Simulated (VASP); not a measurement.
Set up this calculation in VASP 6.6.1, as the native input.

* Task: single point
* Functional: PBE
* Potentials or basis: VASP PAW PBE potentials, release 64 (Cu_sv_GW, S, Fe_sv, O)
* Cutoff: 700 eV
* k mesh: 8 × 8 × 3
* Occupations: fermi-dirac, width 0.1 eV
* Spin: no spin polarisation
* Dipole correction: no
* Further INCAR settings: ALGO = Normal; EDIFF = 1e-06; NBANDS = 57

The structure of FeCuSO lies in POSCAR:

```
FeCuSO
1.0
    3.7863880000      0.0000000000      0.0000000000
    0.0000000000      3.7863880000      0.0000000000
    0.0000000000      0.0000000000      8.5646720000
Cu S Fe O
2 2 2 2
Direct
    0.7500000000      0.2500000000      0.5000000000
    0.2500000000      0.7500000000      0.5000000000
    0.2500000000      0.2500000000      0.3442000000
    0.7500000000      0.7500000000      0.6558000000
    0.2500000000      0.7500000000      0.0000000000
    0.7500000000      0.2500000000      0.0000000000
    0.2500000000      0.2500000000      0.9256000000
    0.7500000000      0.7500000000      0.0744000000
```

The input as run:

INCAR

```
SYSTEM = FeCuSO
ALGO = Normal ; EDIFF = 1E-6
ENCUT = 700 ; GGA = PE
GGA_COMPAT = .False. ; ISIF = 2
ISMEAR = -1 ; LASPH = .True.
LCHARG = .False. ; LREAL = .False.
LWAVE = .False. ; NBANDS = 57
NELM = 120 ; PREC = Accurate
SIGMA = 0.1
```

KPOINTS

```
k-points
0
Gamma
  8 8 3
  0 0 0
```

Potentials or basis: VASP PAW PBE potentials, release 64 (Cu_sv_GW, S, Fe_sv, O).

The run is started by

```bash
$ cat potpaw_PBE.64/Cu_sv_GW/POTCAR potpaw_PBE.64/S/POTCAR potpaw_PBE.64/Fe_sv/POTCAR potpaw_PBE.64/O/POTCAR > POTCAR
$ mpirun -np 1 vasp_std > vasp.out
```

It gave:

| Item | Value |
| --- | --- |
| Pressure | -9.3 GPa |
| Largest force | 0.777 eV/Å |
| Band gap on the k mesh | zero (bands 47 and 48 overlap by 0.75 eV) |

Caveat: the stress differs along the axes, from -12 to -4 GPa; the run has no spin polarisation; semilocal functionals often make such compounds metallic where correlation or magnetic order opens a gap, which also shifts bond lengths.

Run time: 13 min on 1 thread of AMD EPYC 7R13 Processor (Zen 3), with other jobs on the host, peak memory 0.48 GiB.
